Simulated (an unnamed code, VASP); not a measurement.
## TaN in VASP and in the unnamed code

Contents of POSCAR:

```
TaN
1.0
    0.0000000000      2.1790013100      2.1790013100
    2.1790013100      0.0000000000      2.1790013100
    2.1790013100      2.1790013100      0.0000000000
Ta N
1 1
Direct
    0.5000000000      0.5000000000      0.5000000000
    0.0000000000      0.0000000000      0.0000000000
```

File INCAR.step1:

```
ALGO = Normal
EDIFF = 1E-5
ENCUT = 660
GGA = PE
GGA_COMPAT = False
ISMEAR = 0
ISPIN = 2
LASPH = True
LCHARG = False
LDAU = True
LDAUJ = 0 0
LDAUL = 2 -1
LDAUTYPE = 2
LDAUU = 3 0
LMAXMIX = 4
LREAL = False
LWAVE = True
MAGMOM = 0.08 0.01
NBANDS = 19
NELM = 200
PREC = Accurate
SIGMA = 0.05
```

File INCAR.step2:

```
ALGO = Normal
EDIFF = 1E-6
ENCUT = 660
GGA_COMPAT = False
ISIF = 2
ISMEAR = 0
ISPIN = 2
ISTART = 1
LASPH = True
LCHARG = False
LDAU = True
LDAUJ = 0 0
LDAUL = 2 -1
LDAUPRINT = 1
LDAUTYPE = 2
LDAUU = 3 0
LMAXMIX = 4
LMIXTAU = True
LORBIT = 11
LREAL = False
LWAVE = False
MAGMOM = 0.08 0.01
METAGGA = R2SCAN
NBANDS = 19
NELM = 200
PREC = Accurate
SIGMA = 0.05
```

Contents of KPOINTS:

```
k-points
0
Gamma
  7 7 7
```

Input for the unnamed code:

```yaml
crystal:
  lattice:
    - [0.0, 2.17900131, 2.17900131]
    - [2.17900131, 0.0, 2.17900131]
    - [2.17900131, 2.17900131, 0.0]
  atoms:
    - { symbol: Ta, position: [0.5, 0.5, 0.5], spin: 2.0 }
    - { symbol: "N", position: [0.0, 0.0, 0.0] }
basis:
  ecutwfc: 500
  ecutrho_ratio: 4
kpoints:
  mp_grid: { grid: [7, 7, 7] }
hamiltonian:
  xc: r2scan
  hubbard:
    sites:
      - { site: 0, l: d, u_eff: 3.0, starting_ns: [{ spin: up, occupation_matrix: s0up }, { spin: down, occupation_matrix: s0down }] }
    occupation_matrices:
      s0up:
        matrix:
          - [0.02, 0.0, 0.0, 0.0, 0.0]
          - [0.0, 0.02, 0.0, 0.0, 0.0]
          - [0.0, 0.0, 0.97, 0.0, 0.0]
          - [0.0, 0.0, 0.0, 0.02, 0.0]
          - [0.0, 0.0, 0.0, 0.0, 0.97]
      s0down:
        matrix:
          - [0.02, 0.0, 0.0, 0.0, 0.0]
          - [0.0, 0.02, 0.0, 0.0, 0.0]
          - [0.0, 0.0, 0.02, 0.0, 0.0]
          - [0.0, 0.0, 0.0, 0.02, 0.0]
          - [0.0, 0.0, 0.0, 0.0, 0.02]
    ns_hold: { iters: 10 }
scf:
  occupations: { method: gaussian, width: 0.05 }
  lower_state_search: "off"
  max_iter: 150
output:
  forces: true
  stress: true
  eigenvalues: true
  populations: true
  hubbard: { sites: [{ site: 0, l: d }] }
  write_density: true
  write_potential: true
  elf: true
  volumetric_format: npy
magnetization:
  spin_polarized: true
```

Alike in both runs: task single point; functional r2SCAN; k mesh 7 × 7 × 7; occupations gaussian, width 0.05 eV; collinear spin; Hubbard terms Ta d U = 3.0 eV.

|  | VASP | unnamed code |
| --- | --- | --- |
| version | VASP 6.6.1 | unnamed code |
| potentials or method | VASP PAW PBE potentials, release 64 (Ta_pv, N) | scalar-relativistic, plane waves, PAW |
| plane-wave cutoff (eV) | 660 | 500 |
| valence electrons in the cell | 16 | 18 |

```csv
,VASP,unnamed code,unnamed code less VASP
gap on the k mesh at the Fermi level (eV),none,none,-
pressure (GPa),21.4,12.5,-8.95
"traceless stress, the component that is largest in VASP (GPa)",0.00,-0.12,-0.117
net moment per atom (μB),0.00,0.08,+0.076
size of the moment on the site where the two differ most (μB),0.00,0.07,+0.069
```

VASP's potentials were made for PBE, not for r2SCAN. Site moments also hang on the region over which each program counts them. The programs project onto different local orbitals, so the same U acts differently, and such runs can settle in different states. A gap of «none» marks a metal or a gap that the smearing closes. VASP's potentials hold 16 valence electrons a cell and the unnamed code's 18, so a difference there can come from the potentials and not from the codes. The unnamed code's warnings: filled band counts differ across k points, seeded moment not kept, specified occupation not kept, stability check not made, symmetry narrowed by occupation matrices.

Neither program's run includes spin-orbit coupling.

Time and hardware:

- unnamed code: 7 s of wall time on 2 threads of an Arm Neoverse V2, started by `dft run input.yaml --threads 2 --pin off --max-ram 3072MiB --backend cpu --events-out ev --progress --plain --runs-dir out`.

Each time is that of a single run on a host shared with other jobs, which can slow it. A time includes anything else that the run computed. The unnamed code was a development build.
